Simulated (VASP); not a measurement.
Li2O: single point with PBE

The system is Li2O.

```
Li O
1.0
     0.00000    3.01911    3.01911
     3.01911    0.00000    3.01911
     3.01911    3.01911    0.00000
Li O
4 2
Direct
  0.12500 0.12500 0.12500
  0.62500 0.12500 0.12500
  0.12500 0.12500 0.62500
  0.12500 0.62500 0.12500
  0.50000 0.50000 0.50000
  0.75000 0.75000 0.75000
```

```yaml
Program: VASP 6.6.1
Task: single point
Functional: PBE
Potentials_or_basis: VASP PAW PBE potentials, release 64 (Li_sv, O)
Cutoff: 750 eV
k_mesh: 3 × 3 × 3
Occupations: gaussian, width 0.15 eV
Spin: no spin polarisation
Dipole_correction: no
Further_INCAR_settings: ALGO = Normal; EDIFF = 1e-06; NBANDS = 21
```

The pressure is -0.9 GPa and the band gap on the k mesh is 0.56 eV, indirect (least direct gap 1.15 eV).

Levels at points of the mesh, in eV from the valence-band top:
```tsv
k point	band 10	band 11	band 12	band 13	band 14	band 15
(0.00, 0.00, 0.00)	-1.44	-1.44	-1.44	0.56	1.16	6.88
```

Run time: 23 s on 1 thread of Intel Xeon 8259CL, with other jobs on the host, peak memory 0.22 GiB.

Caveat: the k points lie up to 0.60 Å⁻¹ apart. A k mesh can miss the band edges.
